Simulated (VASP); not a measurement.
# Mg2CdO3 (P-3m1) in VASP: notebook

The runs below take Mg2CdO3 through relaxation of cell and atoms, single point, with PBE.

Everything below comes from runs of VASP 6.6.1. Logs are shortened: lines on timing, memory, paths and dates and some standing lists are left out, and cuts for length are marked.

## 1. The cell of the first run

Symmetry: P-3m1, No. 164, trigonal system. Conventional cell: a = 3.126 Å, b = 3.126 Å, c = 7.778 Å, α = 90.00°, β = 90.00°, γ = 120.00°. Mg (site symmetry 3m) has 6 O at 2.14 to 2.18 Å within 2.8 Å. Cd (site symmetry -3m) has 6 O at 2.36 Å and 6 Cd at 3.13 Å and 6 Mg at 3.22 Å within 3.3 Å. Within 2.8 Å of O (site symmetry 3m) lie 3 Mg at 2.14 Å and 3 Cd at 2.36 Å. O (site symmetry -3m) has 6 Mg at 2.18 Å and 6 O at 2.98 Å within 3.0 Å.

## 2. Relaxation of cell and atoms, PBE

The input, INCAR:

```
SYSTEM = Mg2CdO3
ALGO = Normal
EDIFF = 1E-7
EDIFFG = -0.01
ENCUT = 600
GGA = PE
IBRION = 2
ISIF = 3
ISMEAR = 0
LASPH = .TRUE.
LCHARG = .FALSE.
LREAL = .FALSE.
LWAVE = .FALSE.
NELM = 60
NSW = 100
PREC = Accurate
SIGMA = 0.02
```

The input, KPOINTS:

```
k-points
0
G
  12 12 4
  0 0 0
```

The input, POSCAR:

```
Mg2CdO3
1.0
    3.1262827060      0.0000000000      0.0000000000
   -1.5631413530      2.7074402428      0.0000000000
    0.0000000000      0.0000000000      7.7778715053
Mg Cd O
2 1 3
Direct
    0.3333333333      0.6666666667      0.3435703725
    0.6666666667      0.3333333333      0.6564296275
    0.0000000000      0.0000000000      0.0000000000
    0.6666666667      0.3333333333      0.1947609548
    0.3333333333      0.6666666667      0.8052390452
    0.0000000000      0.0000000000      0.5000000000
```

Potentials or basis: VASP PAW PBE potentials, release 64 (Mg, Cd, O).

Command:

```console
$ cat potpaw_PBE.64/Mg/POTCAR potpaw_PBE.64/Cd/POTCAR potpaw_PBE.64/O/POTCAR > POTCAR
$ mpirun -np 1 vasp_std > vasp.out
```

OUTCAR:

```text
SYSTEM = Mg2CdO3
   EDIFF = 1E-7
   EDIFFG = -0.01
   ENCUT = 600
   GGA = PE
   IBRION = 2
   ISIF = 3
   ISMEAR = 0
   LASPH = .TRUE.
   LREAL = .FALSE.
   NELM = 60
   NSW = 100
   PREC = Accurate

 ion  position               nearest neighbor table
   1  0.333  0.667  0.344-   4 2.14   4 2.14   4 2.14   6 2.18   6 2.18   6 2.18   2 3.03   2 3.03
                             2 3.03   3 3.22   3 3.22   3 3.22
   2  0.667  0.333  0.656-   5 2.14   5 2.14   5 2.14   6 2.18   6 2.18   6 2.18   1 3.03   1 3.03
                             1 3.03   3 3.22   3 3.22   3 3.22
   3  0.000  0.000  0.000-   4 2.36   5 2.36   5 2.36   4 2.36   4 2.36   5 2.36   1 3.22   2 3.22
                             1 3.22   2 3.22   1 3.22   2 3.22
   4  0.667  0.333  0.195-   1 2.14   1 2.14   1 2.14   3 2.36   3 2.36   3 2.36
   5  0.333  0.667  0.805-   2 2.14   2 2.14   2 2.14   3 2.36   3 2.36   3 2.36
   6  0.000  0.000  0.500-   1 2.18   2 2.18   1 2.18   2 2.18   2 2.18   1 2.18

  LATTYP: Found a hexagonal cell.
 ALAT       =     3.1262827060
 C/A-ratio  =     2.4878976845

  Lattice vectors:

 A1 = (   3.1262827060,   0.0000000000,   0.0000000000)
 A2 = (  -1.5631413530,   2.7074402428,   0.0000000000)
 A3 = (   0.0000000000,   0.0000000000,   7.7778715053)

Analysis of symmetry for initial positions (statically):
=====================================================================
 Subroutine PRICEL returns:
 Original cell was already a primitive cell.

 Routine SETGRP: Setting up the symmetry group for a
 hexagonal supercell.

 Subroutine GETGRP returns: Found 12 space group operations
 (whereof 12 operations were pure point group operations)
 out of a pool of 24 trial point group operations.

The static configuration has the point symmetry D_3d.

Analysis of symmetry for dynamics (positions and initial velocities):
=====================================================================
 Subroutine PRICEL returns:
 Original cell was already a primitive cell.

 Routine SETGRP: Setting up the symmetry group for a
 hexagonal supercell.

 Subroutine GETGRP returns: Found 12 space group operations
 (whereof 12 operations were pure point group operations)
 out of a pool of 24 trial point group operations.

The dynamic configuration has the point symmetry D_3d.

 Subroutine INISYM returns: Found 12 space group operations
 (whereof 12 operations are pure point group operations),
 and found     1 'primitive' translations

----------------------------------------------------------------------------------------

                                     Primitive cell

  volume of cell :      65.8336

  direct lattice vectors                    reciprocal lattice vectors
     3.126282706  0.000000000  0.000000000     0.319868705  0.184676283  0.000000000
    -1.563141353  2.707440243  0.000000000     0.000000000  0.369352566  0.000000000
     0.000000000  0.000000000  7.777871505     0.000000000  0.000000000  0.128569879

  length of vectors
     3.126282706  3.126282706  7.777871505     0.369352566  0.369352566  0.128569879

  position of ions in fractional coordinates (direct lattice)
     0.333333333  0.666666667  0.343570372
     0.666666667  0.333333333  0.656429628
     0.000000000  0.000000000  0.000000000
     0.666666667  0.333333333  0.194760955
     0.333333333  0.666666667  0.805239045
     0.000000000  0.000000000  0.500000000

  ion indices of the primitive-cell ions
   primitive index   ion index
                 1           1
                 2           2
                 3           3
                 4           4
                 5           5
                 6           6

----------------------------------------------------------------------------------------

 KPOINTS: k-points

Automatic generation of k-mesh.
 Grid dimensions read from file:
 generate k-points for:   12   12    4

 Generating k-lattice:

  Cartesian coordinates                     Fractional coordinates (reciprocal lattice)
     0.026655725  0.015389690  0.000000000     0.083333333  0.000000000  0.000000000
     0.000000000  0.030779380  0.000000000     0.000000000  0.083333333  0.000000000
     0.000000000  0.000000000  0.032142470     0.000000000  0.000000000  0.250000000

  Length of vectors
     0.030779380  0.030779380  0.032142470

  Shift w.r.t. Gamma in fractional coordinates (k-lattice)
     0.000000000  0.000000000  0.000000000

 Subroutine IBZKPT returns following result:
 ===========================================

 Found     69 irreducible k-points:

 Following reciprocal coordinates:
            Coordinates               Weight
  0.000000  0.000000  0.000000      1.000000
  0.083333  0.000000  0.000000      6.000000
  0.166667  0.000000  0.000000      6.000000
  0.250000  0.000000  0.000000      6.000000
  0.333333 -0.000000  0.000000      6.000000
  0.416667 -0.000000  0.000000      6.000000
[... 16 lines left out ...]
  0.166667  0.000000  0.250000      6.000000
  0.000000  0.166667  0.250000      6.000000
 [... further k-points ...]
   k-points           NKPTS =     69   k-points in BZ     NKDIM =     69   number of bands    NBANDS=     21
   number of dos      NEDOS =    301   number of ions     NIONS =      6
   total plane-waves  NPLWV =  50176
   dimension x,y,z NGX =    28 NGY =   28 NGZ =   64
   dimension x,y,z NGXF=    56 NGYF=   56 NGZF=  128
   ions per type =               2   1   3
   NGX,Y,Z   is equivalent  to a cutoff of  14.89, 14.89, 13.68 a.u.
   NGXF,Y,Z  is equivalent  to a cutoff of  29.78, 29.78, 27.36 a.u.
 SYSTEM =  Mg2CdO3
   PREC   = accura    normal or accurate (medium, high low for compatibility)
   ISTART =      0    job   : 0-new  1-cont  2-samecut
   ICHARG =      2    charge: 1-file 2-atom 10-const
   ISPIN  =      1    spin polarized calculation?
   LNONCOLLINEAR =      F non collinear calculations
   LSORBIT =      F    spin-orbit coupling
   LASPH  =      T    aspherical Exc in radial PAW
   ENCUT  =  600.0 eV  44.10 Ry    6.64 a.u.   6.24  6.24 15.53*2*pi/ulx,y,z
   NELM   =     60;   NELMIN=  2; NELMDL= -5     # of ELM steps
   EDIFF  = 0.1E-06   stopping-criterion for ELM
   LREAL  =      F    real-space projection
   EDIFFG = -.1E-01   stopping-criterion for IOM
   NSW    =    100    number of steps for IOM
   IBRION =      2    ionic relax: 0-MD 1-quasi-New 2-CG
   NFREE  =      1    steps in history (QN), initial steepest desc. (CG)
   ISIF   =      3    stress and relaxation
   ISYM   =      2    0-nonsym 1-usesym 2-fastsym
   POTIM  = 0.5000    time-step for ionic-motion
   TEBEG  =    0.0;   TEEND  =   0.0 temperature during run
   PSTRESS=    0.0 pullay stress
   NELECT =      34.0000    total number of electrons
   NUPDOWN=      -1.0000    fix difference up-down
   EMIN   =  10.00;   EMAX   =-10.00  energy-range for DOS
   EFERMI =   0.00;   METHOD = LEGACY
   ISMEAR =     0;   SIGMA  =   0.02  broadening in eV -4-tet -1-fermi 0-gaus
   EFERMI_NEDOS =   21; number of points for ismear=-14 and -15
   IALGO  =     38    algorithm
   IMIX   =      4    mixing-type and parameters
     AMIX     =   0.40;   BMIX     =  1.00
     AMIX_MAG =   1.60;   BMIX_MAG =  1.00
  volume/ion in A,a.u.               =      10.97        74.04
  Fermi-wavevector in a.u.,A,eV,Ry     =   1.313465  2.482089 23.472639  1.725190
  Thomas-Fermi vector in A             =   2.443786
   LORBIT       =      0    0 simple, 1 ext, 2 COOP (PROOUT), +10 PAW based schemes
   GGA     = PE    functional components
   LHFCALC =     F    Hartree Fock is set to
   AEXX    =    0.0000 exact exchange contribution
   IVDW    =     0    specifies the selected vdW correction
   LEPSILON=     F    determine dielectric tensor
   LRPA    =     F    only Hartree local field effects (RPA)
 conjugate gradient relaxation of ions
 non-spin polarized calculation
 Gauss-broadening in eV      SIGMA  =   0.02
  energy-cutoff  :      600.00
  volume of cell :       65.83
 maximum number of plane-waves:      2215
 NGX is ok and might be reduce to    28

--------------------------------------- Ionic step        1  -------------------------------------------

 number of electron      33.9999998 magnetization

 Free energy of the ion-electron system (eV)
  ---------------------------------------------------
  ext. energy  EPLUGINS =         0.00000000
  ---------------------------------------------------
  free energy    TOTEN  =       -31.24816711 eV

  energy without entropy =      -31.24816711  energy(sigma->0) =      -31.24816711

------------------------ aborting loop because EDIFF is reached ----------------------------------------

  FORCE on cell =-STRESS in cart. coord.  units (eV):
  Direction    XX          YY          ZZ          XY          YZ          ZX
  --------------------------------------------------------------------------------------
  -------------------------------------------------------------------------------------
  Total       -0.3708688     -0.3708688     -0.0040173     -0.0000000     -0.0000000      0.0000000
  in kB       -9.0257429     -9.0257429     -0.0977684     -0.0000000     -0.0000000      0.0000000
  external PRESSURE =      -6.0497514 kB  Pullay stress =       0.0000000 kB
[... 185 lines left out ...]
  energy  without entropy=      -31.2509693650  energy(sigma->0) =      -31.25096936

--------------------------------------- Ionic step        6  -------------------------------------------

 number of electron      33.9999999 magnetization

 Free energy of the ion-electron system (eV)
  ---------------------------------------------------
  ext. energy  EPLUGINS =         0.00000000
  ---------------------------------------------------
  free energy    TOTEN  =       -31.25099185 eV

  energy without entropy =      -31.25099185  energy(sigma->0) =      -31.25099185

 E-fermi :   2.5830     XC(G=0): -11.1720

 val. band max:        2.4418981443   @ k =   0.0000   0.0000   0.5000
 cond. band min:       4.3544501793   @ k =   0.0000   0.0000   0.0000
 fundamental gap:      1.9125520350
 Fermi energy:         2.5829999022

 k-point     1 :       0.0000    0.0000    0.0000
  band No.  band energies     occupation
      1     -14.5991      2.00000
      2     -14.0530      2.00000
      3     -13.5989      2.00000
      4      -4.6997      2.00000
      5      -4.3317      2.00000
      6      -4.3317      2.00000
[... 550 lines left out ...]
      5      -4.3282      2.00000
      6      -4.1341      2.00000
[... 13 lines left out ...]
     20      10.0443      0.00000
     21      12.9006      0.00000

 [... further k-points ...]

------------------------ aborting loop because EDIFF is reached ----------------------------------------

  FORCE on cell =-STRESS in cart. coord.  units (eV):
  Direction    XX          YY          ZZ          XY          YZ          ZX
  --------------------------------------------------------------------------------------
  -------------------------------------------------------------------------------------
  Total        0.0066936      0.0066936     -0.0085878      0.0000000      0.0000000      0.0000000
  in kB        0.1637825      0.1637825     -0.2101321      0.0000000      0.0000000      0.0000000
  external PRESSURE =       0.0391443 kB  Pullay stress =       0.0000000 kB
[... 21 lines left out ...]
  FREE ENERGIE OF THE ION-ELECTRON SYSTEM (eV)
  ---------------------------------------------------
  free  energy   TOTEN  =       -31.2509918507 eV

  energy  without entropy=      -31.2509918507  energy(sigma->0) =      -31.25099185

 reached required accuracy - stopping structural energy minimisation
```

Wall time 11 min (1 thread of Intel Xeon 8259CL, shared host); peak memory 0.28 GiB.

What came out:

* Free energy: -31.2510 eV
* Relaxed volume: 10.91 Å³/atom
* Relaxed cell: a = 3.115 Å, b = 3.115 Å, c = 7.792 Å, α = 90.00°, β = 90.00°, γ = 120.00°
* Space group after relaxing (to 0.1 Å): P-3m1 (No. 164)
* Energy gained by relaxing: 0.5 meV/atom
* Ionic steps: 6
* Pressure after relaxing: 0.0 GPa
* Largest force after relaxing: 0.004 eV/Å
* Band gap on the k mesh: 1.91 eV (least direct gap 2.06 eV)

Forces on the atoms (eV/Å):
```
Mg   0.000  0.000 -0.002
Mg   0.000  0.000  0.002
Cd   0.000  0.000  0.000
O    0.000  0.000  0.004
O    0.000  0.000 -0.004
O    0.000  0.000  0.000
```

Step by step:
```
step  energy change (eV)  largest force (eV/Å)  pressure (GPa)  volume (Å³)
   1              0.0000                0.1194           -0.60        65.83
   2             -0.0021                0.0580            0.17        65.44
   3             -0.0022                0.0521            0.34        65.36
   4             -0.0028                0.0222            0.04        65.47
   5             -0.0028                0.0162           -0.03        65.49
   6             -0.0028                0.0040            0.00        65.48
```

Final structure:
```
Mg Cd O
1.0
     3.11497    0.00000    0.00000
    -1.55749    2.69764    0.00000
     0.00000    0.00000    7.79226
Mg Cd O
2 1 3
Cartesian
  0.0000 1.7984 2.6823
  1.5575 0.8992 5.1100
  3.1150 0.0000 7.7923
  1.5575 0.8992 1.5294
  0.0000 1.7984 6.2629
  3.1150 0.0000 3.8961
```

(Continued in part 2 of 2.)
